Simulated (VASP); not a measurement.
# ZrAl2N3 (P3m1) in VASP: a series of runs

ZrAl2N3 is run at these levels: PBE; tasks: relaxation of cell and atoms, single point.

Program: VASP 6.6.1. These are calculated values, not measurements. Logs are shortened: lines on timing, memory, paths and dates and some standing lists are left out, and cuts for length are marked.

**1. The cell of the first run**

The structure is trigonal, space group P3m1 (No. 156). The conventional cell has a = 3.340 Å, b = 3.340 Å, c = 8.180 Å, α = 90.00°, β = 90.00°, γ = 120.00°. Zr (site symmetry 3m) has 4 N at 2.05 Å within 2.7 Å. Within 2.7 Å of Al (site symmetry 3m) lie 4 N at 2.05 Å. Within 2.7 Å of Al (site symmetry 3m) lie 4 N at 2.05 Å. Within 2.7 Å of N (site symmetry 3m) lie 3 Al at 2.05 Å and 1 Zr at 2.05 Å. N (site symmetry 3m) has 3 Zr at 2.05 Å and 1 Al at 2.05 Å within 2.7 Å. N (site symmetry 3m) has 4 Al at 2.05 Å within 2.7 Å.

**2. Relaxation of cell and atoms, PBE**

The input, INCAR:

```
ALGO = Normal
EDIFF = 1E-6
EDIFFG = -0.04
ENCUT = 600
GGA = PE
IBRION = 2
ISIF = 3
ISMEAR = 0
LASPH = T
LCHARG = F
LREAL = F
LWAVE = F
NELM = 100
NSW = 90
PREC = Accurate
SIGMA = 0.1
```

The input, KPOINTS:

```
k-points
0
Gamma
  6 6 2
```

The input, POSCAR:

```
ZrAl2N3
1.0
    3.3395406100      0.0000000000      0.0000000000
   -1.6697703000      2.8921270000      0.0000000000
    0.0000000000      0.0000000000      8.1801704600
Zr Al N
1 2 3
Direct
    0.3333333300      0.6666666700      0.6666666700
    0.0000000000      0.0000000000      0.0000000000
    0.6666666700      0.3333333300      0.3333333300
    0.3333333300      0.6666666700      0.9166666700
    0.6666666700      0.3333333300      0.5833333300
    0.0000000000      0.0000000000      0.2500000000
```

Potentials or basis: VASP PAW PBE potentials, release 64 (Zr_sv, Al, N).

On the command line:

```console
$ cat potpaw_PBE.64/Zr_sv/POTCAR potpaw_PBE.64/Al/POTCAR potpaw_PBE.64/N/POTCAR > POTCAR
$ mpirun -np 1 vasp_std > vasp.out
```

OUTCAR:

```text
EDIFF = 1E-6
   EDIFFG = -0.04
   ENCUT = 600
   GGA = PE
   IBRION = 2
   ISIF = 3
   ISMEAR = 0
   LASPH = T
   LREAL = F
   NELM = 100
   NSW = 90
   PREC = Accurate

 ion  position               nearest neighbor table
   1  0.333  0.667  0.667-   5 2.05   4 2.05   5 2.05   5 2.05   2 3.34   2 3.34   2 3.34   3 3.34
                             3 3.34   3 3.34
   2  0.000  0.000  0.000-   4 2.05   4 2.05   6 2.05   4 2.05   3 3.34   1 3.34   3 3.34   1 3.34
                             1 3.34   3 3.34
   3  0.667  0.333  0.333-   6 2.05   6 2.05   5 2.05   6 2.05   2 3.34   2 3.34   2 3.34   1 3.34
                             1 3.34   1 3.34
   4  0.333  0.667  0.917-   2 2.05   2 2.05   1 2.05   2 2.05
   5  0.667  0.333  0.583-   1 2.05   3 2.05   1 2.05   1 2.05
   6  0.000  0.000  0.250-   3 2.05   3 2.05   2 2.05   3 2.05

  LATTYP: Found a hexagonal cell.
 ALAT       =     3.3395406100
 C/A-ratio  =     2.4494897398

  Lattice vectors:

 A1 = (   3.3395406100,   0.0000000000,   0.0000000000)
 A2 = (  -1.6697703000,   2.8921270000,   0.0000000000)
 A3 = (   0.0000000000,   0.0000000000,   8.1801704600)

Analysis of symmetry for initial positions (statically):
=====================================================================
 Subroutine PRICEL returns:
 Original cell was already a primitive cell.

 Routine SETGRP: Setting up the symmetry group for a
 hexagonal supercell.

 Subroutine GETGRP returns: Found  6 space group operations
 (whereof  6 operations were pure point group operations)
 out of a pool of 24 trial point group operations.

The static configuration has the point symmetry C_3v.

Analysis of symmetry for dynamics (positions and initial velocities):
=====================================================================
 Subroutine PRICEL returns:
 Original cell was already a primitive cell.

 Routine SETGRP: Setting up the symmetry group for a
 hexagonal supercell.

 Subroutine GETGRP returns: Found  6 space group operations
 (whereof  6 operations were pure point group operations)
 out of a pool of 24 trial point group operations.

The dynamic configuration has the point symmetry C_3v.

 Subroutine INISYM returns: Found  6 space group operations
 (whereof  6 operations are pure point group operations),
 and found     1 'primitive' translations

----------------------------------------------------------------------------------------

                                     Primitive cell

  volume of cell :      79.0072

  direct lattice vectors                    reciprocal lattice vectors
     3.339540610  0.000000000  0.000000000     0.299442383  0.172883141  0.000000000
    -1.669770300  2.892127000  0.000000000     0.000000000  0.345766282  0.000000000
     0.000000000  0.000000000  8.180170460     0.000000000  0.000000000  0.122246841

  length of vectors
     3.339540610  3.339540603  8.180170460     0.345766281  0.345766282  0.122246841

  position of ions in fractional coordinates (direct lattice)
     0.333333330  0.666666670  0.666666670
     0.000000000  0.000000000  0.000000000
     0.666666670  0.333333330  0.333333330
     0.333333330  0.666666670  0.916666670
     0.666666670  0.333333330  0.583333330
     0.000000000  0.000000000  0.250000000

  ion indices of the primitive-cell ions
   primitive index   ion index
                 1           1
                 2           2
                 3           3
                 4           4
                 5           5
                 6           6

----------------------------------------------------------------------------------------

 KPOINTS: k-points

Automatic generation of k-mesh.
 Grid dimensions read from file:
 generate k-points for:    6    6    2

 Generating k-lattice:

  Cartesian coordinates                     Fractional coordinates (reciprocal lattice)
     0.049907064  0.028813857  0.000000000     0.166666667  0.000000000  0.000000000
     0.000000000  0.057627714  0.000000000     0.000000000  0.166666667  0.000000000
     0.000000000  0.000000000  0.061123421     0.000000000  0.000000000  0.500000000

  Length of vectors
     0.057627714  0.057627714  0.061123421

  Shift w.r.t. Gamma in fractional coordinates (k-lattice)
     0.000000000  0.000000000  0.000000000

 Subroutine IBZKPT returns following result:
 ===========================================

 Found     14 irreducible k-points:

 Following reciprocal coordinates:
            Coordinates               Weight
  0.000000  0.000000  0.000000      1.000000
  0.166667  0.000000  0.000000      6.000000
  0.333333  0.000000  0.000000      6.000000
  0.500000  0.000000  0.000000      3.000000
  0.166667  0.166667  0.000000      6.000000
  0.333333  0.166667  0.000000     12.000000
  0.333333  0.333333  0.000000      2.000000
  0.000000  0.000000  0.500000      1.000000
  0.166667  0.000000  0.500000      6.000000
  0.333333  0.000000  0.500000      6.000000
  0.500000  0.000000  0.500000      3.000000
  0.166667  0.166667  0.500000      6.000000
  0.333333  0.166667  0.500000     12.000000
  0.333333  0.333333  0.500000      2.000000
   k-points           NKPTS =     14   k-points in BZ     NKDIM =     14   number of bands    NBANDS=     20
   number of dos      NEDOS =    301   number of ions     NIONS =      6
   total plane-waves  NPLWV =  54880
   dimension x,y,z NGX =    28 NGY =   28 NGZ =   70
   dimension x,y,z NGXF=    56 NGYF=   56 NGZF=  140
   ions per type =               1   2   3
   NGX,Y,Z   is equivalent  to a cutoff of  13.94, 13.94, 14.23 a.u.
   NGXF,Y,Z  is equivalent  to a cutoff of  27.88, 27.88, 28.45 a.u.
 SYSTEM =  unknown system
   PREC   = accura    normal or accurate (medium, high low for compatibility)
   ISTART =      0    job   : 0-new  1-cont  2-samecut
   ICHARG =      2    charge: 1-file 2-atom 10-const
   ISPIN  =      1    spin polarized calculation?
   LNONCOLLINEAR =      F non collinear calculations
   LSORBIT =      F    spin-orbit coupling
   LASPH  =      T    aspherical Exc in radial PAW
   ENCUT  =  600.0 eV  44.10 Ry    6.64 a.u.   6.67  6.67 16.34*2*pi/ulx,y,z
   NELM   =    100;   NELMIN=  2; NELMDL= -5     # of ELM steps
   EDIFF  = 0.1E-05   stopping-criterion for ELM
   LREAL  =      F    real-space projection
   EDIFFG = -.4E-01   stopping-criterion for IOM
   NSW    =     90    number of steps for IOM
   IBRION =      2    ionic relax: 0-MD 1-quasi-New 2-CG
   NFREE  =      1    steps in history (QN), initial steepest desc. (CG)
   ISIF   =      3    stress and relaxation
   ISYM   =      2    0-nonsym 1-usesym 2-fastsym
   POTIM  = 0.5000    time-step for ionic-motion
   TEBEG  =    0.0;   TEEND  =   0.0 temperature during run
   PSTRESS=    0.0 pullay stress
   NELECT =      33.0000    total number of electrons
   NUPDOWN=      -1.0000    fix difference up-down
   EMIN   =  10.00;   EMAX   =-10.00  energy-range for DOS
   EFERMI =   0.00;   METHOD = LEGACY
   ISMEAR =     0;   SIGMA  =   0.10  broadening in eV -4-tet -1-fermi 0-gaus
   EFERMI_NEDOS =   21; number of points for ismear=-14 and -15
   IALGO  =     38    algorithm
   IMIX   =      4    mixing-type and parameters
     AMIX     =   0.40;   BMIX     =  1.00
     AMIX_MAG =   1.60;   BMIX_MAG =  1.00
  volume/ion in A,a.u.               =      13.17        88.86
  Fermi-wavevector in a.u.,A,eV,Ry     =   1.223744  2.312541 20.375405  1.497550
  Thomas-Fermi vector in A             =   2.358844
   LORBIT       =      0    0 simple, 1 ext, 2 COOP (PROOUT), +10 PAW based schemes
   GGA     = PE    functional components
   LHFCALC =     F    Hartree Fock is set to
   AEXX    =    0.0000 exact exchange contribution
   IVDW    =     0    specifies the selected vdW correction
   LEPSILON=     F    determine dielectric tensor
   LRPA    =     F    only Hartree local field effects (RPA)
 conjugate gradient relaxation of ions
 non-spin polarized calculation
 Gauss-broadening in eV      SIGMA  =   0.10
  energy-cutoff  :      600.00
  volume of cell :       79.01
 maximum number of plane-waves:      2684
 NGX is ok and might be reduce to    28

--------------------------------------- Ionic step        1  -------------------------------------------

 number of electron      33.0000000 magnetization

 Free energy of the ion-electron system (eV)
  ---------------------------------------------------
  ext. energy  EPLUGINS =         0.00000000
  ---------------------------------------------------
  free energy    TOTEN  =       -47.42168975 eV

  energy without entropy =      -47.41040598  energy(sigma->0) =      -47.41604786

------------------------ aborting loop because EDIFF is reached ----------------------------------------

  FORCE on cell =-STRESS in cart. coord.  units (eV):
  Direction    XX          YY          ZZ          XY          YZ          ZX
  --------------------------------------------------------------------------------------
  -------------------------------------------------------------------------------------
  Total       -2.5195897     -2.5195897     -2.6975197     -0.0000000      0.0000000      0.0000000
  in kB      -51.0944786    -51.0944784    -54.7027002     -0.0000001      0.0000000      0.0000000
  external PRESSURE =     -52.2972190 kB  Pullay stress =       0.0000000 kB
[... 101 lines left out ...]
  FREE ENERGIE OF THE ION-ELECTRON SYSTEM (eV)
  ---------------------------------------------------
  free  energy   TOTEN  =       -48.1111970817 eV

  energy  without entropy=      -48.0987165368  energy(sigma->0) =      -48.10495681

[... ionic steps 4 to 7 ...]

--------------------------------------- Ionic step        8  -------------------------------------------

 number of electron      33.0000001 magnetization

------------------------ aborting loop because EDIFF is reached ----------------------------------------

  FORCE on cell =-STRESS in cart. coord.  units (eV):
  Direction    XX          YY          ZZ          XY          YZ          ZX
  --------------------------------------------------------------------------------------
  -------------------------------------------------------------------------------------
  Total       -0.1015987     -0.1015987      0.0955060     -0.0000000      0.0000000     -0.0000000
  in kB       -2.2027498     -2.2027498      2.0706544     -0.0000000      0.0000000     -0.0000000
  external PRESSURE =      -0.7782818 kB  Pullay stress =       0.0000000 kB
[... 65 lines left out ...]
  energy  without entropy=      -48.2331953696  energy(sigma->0) =      -48.23957201

--------------------------------------- Ionic step       10  -------------------------------------------

 number of electron      33.0000002 magnetization

 Free energy of the ion-electron system (eV)
  ---------------------------------------------------
  ext. energy  EPLUGINS =         0.00000000
  ---------------------------------------------------
  free energy    TOTEN  =       -48.24622435 eV

  energy without entropy =      -48.23339510  energy(sigma->0) =      -48.23980973

 E-fermi :   8.4849     XC(G=0): -10.8949

 val. band max:        8.4385383145   @ k =   0.3333   0.1667   0.5000
 cond. band min:       8.5452919071   @ k =   0.3333   0.0000   0.5000
 fundamental gap:      0.1067535926
 Fermi energy:         8.4849108270

 k-point     1 :       0.0000    0.0000    0.0000
  band No.  band energies     occupation
      1     -40.7445      2.00000
      2     -19.0816      2.00000
      3     -18.5147      2.00000
      4     -18.5147      2.00000
      5      -8.2653      2.00000
      6      -6.9998      2.00000
[... 12 lines left out ...]
     19      10.5087      0.00000
[... 331 lines left out ...]
  FREE ENERGIE OF THE ION-ELECTRON SYSTEM (eV)
  ---------------------------------------------------
  free  energy   TOTEN  =       -48.2462243541 eV

  energy  without entropy=      -48.2333951046  energy(sigma->0) =      -48.23980973

 reached required accuracy - stopping structural energy minimisation
```

Run time: 5.4 min. Hardware: 1 thread of Intel Xeon 8259CL, shared host; peak memory 0.25 GiB.

What came out:

- Free energy: -48.2462 eV
- Relaxed volume: 12.31 Å³/atom
- Relaxed cell: a = 3.251 Å, b = 3.251 Å, c = 8.066 Å, α = 90.00°, β = 90.00°, γ = 120.00°
- Space group after relaxing (to 0.1 Å): P3m1 (No. 156)
- Energy gained by relaxing: 137.4 meV/atom
- Ionic steps: 10
- Pressure after relaxing: 0.1 GPa
- Largest force after relaxing: 0.013 eV/Å
- Band gap on the k mesh: zero (an odd number of electrons rules out a gap without spin polarisation)

Forces on the atoms (eV/Å):
```
Zr   0.000  0.000 -0.011
Al   0.000  0.000  0.008
Al   0.000  0.000  0.001
N    0.000  0.000 -0.013
N    0.000  0.000  0.008
N    0.000  0.000  0.008
```

The path:
```csv
step,energy change (eV),largest force (eV/Å),pressure (GPa),volume (Å³)
1,0.0000,3.0818,-5.23,79.01
2,-0.6593,1.3478,1.24,74.19
3,-0.6895,1.6706,3.58,72.96
4,-0.8054,0.4702,-2.19,74.61
5,-0.8121,0.4098,-1.17,74.29
6,-0.8193,0.2861,1.13,73.45
7,-0.8225,0.1372,0.29,73.75
8,-0.8242,0.0430,-0.08,73.90
9,-0.8243,0.0449,-0.15,73.93
10,-0.8245,0.0134,0.05,73.83
```

Final structure:
```
Zr Al N
1.0
     3.25121    0.00000    0.00000
    -1.62560    2.81563    0.00000
     0.00000    0.00000    8.06555
Zr Al N
1 2 3
Direct
  0.33333 0.66667 0.67277
  0.00000 0.00000 0.00959
  0.66667 0.33333 0.31813
  0.33333 0.66667 0.94373
  0.66667 0.33333 0.55708
  0.00000 0.00000 0.24870
```

Levels at points of the mesh, in eV from the Fermi level:
```tsv
k point	band 12	band 13	band 14	band 15	band 16	band 17	band 18	band 19	band 20
(0.00, 0.00, 0.00)	-3.29	-3.25	-3.25	-2.97	-2.97	-0.11	2.02	2.02	2.51
(0.50, 0.00, 0.00)	-4.36	-4.24	-3.93	-3.21	-3.15	-0.14	1.08	2.54	3.36
(0.00, 0.00, 0.50)	-3.50	-3.30	-3.30	-2.91	-2.91	0.61	1.84	2.03	2.03
(0.50, 0.00, 0.50)	-4.53	-4.07	-3.60	-3.55	-3.22	0.12	0.65	2.19	3.73
```

Caveat: the k points lie up to 0.39 Å⁻¹ apart in the final cell, too coarse for converged energies and pressures of a metal; an odd number of electrons without spin polarisation forces a metal; a magnetic or distorted state may lie lower.

**3. Single point, PBE, collinear spin**

This run uses another cell than the first one, of 12.34 Å³/atom.

The input, INCAR:

```
  PREC = Accurate
  ENCUT = 520
  EDIFF = 1E-7
  ISMEAR = 0
  SIGMA = 0.1
  LREAL = F
  LASPH = T
  NELM = 150
  ALGO = Normal
  ISIF = 2
  LWAVE = F
  LCHARG = F
  ISPIN = 2
  MAGMOM = 1 0 0 0 0 0
  LORBIT = 11
  LMAXMIX = 4
  GGA = PE
  NBANDS = 30
```

The input, KPOINTS:

```
regular mesh
0
Gamma
  6 6 2
```

The input, POSCAR:

```
ZrAl2N3
1.0
    3.2551487178      0.0000000000      0.0000000000
   -1.6275743589      2.8190414827      0.0000000000
    0.0000000000      0.0000000000      8.0692830311
Zr Al N
1 2 3
Direct
    0.3333333333      0.6666666667      0.6725487166
    0.0000000000      0.0000000000      0.0095256678
    0.6666666667      0.3333333333      0.3182837256
    0.3333333333      0.6666666667      0.9433976497
    0.6666666667      0.3333333333      0.5574394296
    0.0000000000      0.0000000000      0.2488048107
```

Potentials or basis: VASP PAW PBE potentials, release 64 (Zr_sv, Al, N).

On the command line:

```console
$ cat potpaw_PBE.64/Zr_sv/POTCAR potpaw_PBE.64/Al/POTCAR potpaw_PBE.64/N/POTCAR > POTCAR
$ mpirun -np 1 vasp_std > vasp.out
```

It took 84 s on 1 thread of Intel Xeon 8259CL, shared host; peak memory 0.23 GiB.

The run converged. Its results:

```
Free energy                                           : -48.2509 eV
Pressure                                              : -0.4 GPa
Largest force                                         : 0.304 eV/Å
Net moment                                            : 0.63 μB per cell
Site moments                                          : Zr +0.25; Al +0.00; N +0.02, +0.01 (each value once) μB
Valence electrons inside the program's atomic spheres : Zr 9.97; Al 0.75, 0.74; N 3.77, 3.80, 3.78
```

Forces in eV/Å, atoms in the order of the input:
```
Zr   0.000  0.000  0.249
Al   0.000  0.000  0.018
Al   0.000  0.000  0.073
N    0.000  0.000  0.005
N    0.000  0.000 -0.304
N    0.000  0.000 -0.041
```

Stress tensor (GPa, compression positive):
```
-0.58  0.00  0.00
 0.00 -0.58  0.00
 0.00  0.00  0.09
```

Levels at points of the mesh, in eV from the Fermi level:
Spin up:
| k point | band 15 | band 16 | band 17 | band 18 | band 19 | band 20 |
| --- | --- | --- | --- | --- | --- | --- |
| (0.00, 0.00, 0.00) | -3.15 | -3.15 | -0.51 | 1.74 | 1.74 | 2.26 |
| (0.50, 0.00, 0.00) | -3.39 | -3.33 | -0.63 | 0.83 | 2.26 | 3.09 |
| (0.00, 0.00, 0.50) | -3.10 | -3.10 | 0.22 | 1.60 | 1.74 | 1.74 |
| (0.50, 0.00, 0.50) | -3.73 | -3.42 | -0.37 | 0.39 | 1.94 | 3.43 |
Spin down:
```tsv
k point	band 12	band 13	band 14	band 15	band 16	band 17	band 18	band 19	band 20	band 21
(0.00, 0.00, 0.00)	-3.43	-3.39	-3.39	-3.13	-3.13	-0.01	1.96	1.96	2.41	3.96
(0.50, 0.00, 0.00)	-4.49	-4.38	-4.06	-3.36	-3.29	0.05	1.03	2.49	3.24	3.63
(0.00, 0.00, 0.50)	-3.58	-3.45	-3.45	-3.07	-3.07	0.73	1.68	1.96	1.96	4.22
(0.50, 0.00, 0.50)	-4.65	-4.20	-3.72	-3.70	-3.36	0.29	0.64	2.07	3.62	3.92
```

Caveat: the k points lie up to 0.39 Å⁻¹ apart; a moment this small can come from the mesh or the smearing.

The gap in the log of VASP goes by the Fermi energy; the results here count the filled bands.